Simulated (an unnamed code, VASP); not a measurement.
**AlW3 in VASP and in the unnamed code**

Contents of INCAR:

```
SYSTEM = AlW3
PREC = Accurate
ENCUT = 520
EDIFF = 1E-6
ISMEAR = 0
SIGMA = 0.1
LREAL = .False.
LASPH = .True.
NELM = 60
ALGO = Normal
ISIF = 2
LWAVE = .False.
LCHARG = .False.
GGA = PE
NBANDS = 30
```

The input KPOINTS:

```
regular mesh
0
Gamma
  6 6 6
  0 0 0
```

POSCAR

```
AlW3
1.0
   -1.9210406397      1.9210406397      4.2911557147
    1.9210406397     -1.9210406397      4.2911557147
    1.9210406397      1.9210406397     -4.2911557147
Al W
1 3
Direct
    0.0000000000      0.0000000000      0.0000000000
    0.5000000000      0.5000000000      0.0000000000
    0.2500000000      0.7500000000      0.5000000000
    0.7500000000      0.2500000000      0.5000000000
```

Input for the unnamed code:

```yaml
crystal:
  lattice:
    - [-1.9210406397, 1.9210406397, 4.2911557147]
    - [1.9210406397, -1.9210406397, 4.2911557147]
    - [1.9210406397, 1.9210406397, -4.2911557147]
  atoms:
    - { symbol: Al, position: [0.0, 0.0, 0.0] }
    - { symbol: W, position: [0.5, 0.5, 0.0] }
    - { symbol: W, position: [0.25, 0.75, 0.5] }
    - { symbol: W, position: [0.75, 0.25, 0.5] }
basis:
  ecutwfc: 420
kpoints:
  mp_grid: { grid: [6, 6, 6] }
hamiltonian:
  xc: pbe
scf:
  occupations: { method: gaussian, width: 0.1 }
  lower_state_search: "off"
output:
  forces: true
  stress: true
  eigenvalues: true
```

Alike in both runs: task single point; functional PBE; k mesh 6 × 6 × 6; occupations gaussian, width 0.1 eV; no spin polarisation.

```csv
,VASP,unnamed code
version,VASP 6.6.1,unnamed code
potentials or method,"VASP PAW PBE potentials, release 64 (Al, W_sv)","scalar-relativistic, plane waves, PAW"
plane-wave cutoff (eV),520,420
valence electrons in the cell,45,45
```

|  | VASP | unnamed code | unnamed code less VASP |
| --- | --- | --- | --- |
| gap on the k mesh at the Fermi level (eV) | none | none | - |
| pressure (GPa) | 0.5 | 0.2 | -0.29 |
| traceless stress, the component that is largest in VASP (GPa) | -0.02 | 0.12 | +0.145 |

A gap of «none» marks a metal or a gap that the smearing closes.

The k mesh is coarse, so the values compare programs but aren't converged. Neither program's run includes spin-orbit coupling.

Time and hardware:

- unnamed code: 3 s of wall time on 1 thread of an Arm Neoverse V1, started by `dft run input.yaml --threads 1 --pin off --max-ram 2560MiB --backend cpu --events-out ev --progress --plain --runs-dir out`.

Each run was timed once on a shared host, so it is rough. A time includes anything else that the run computed. The unnamed code was a development build. These times show the scale of the cost.
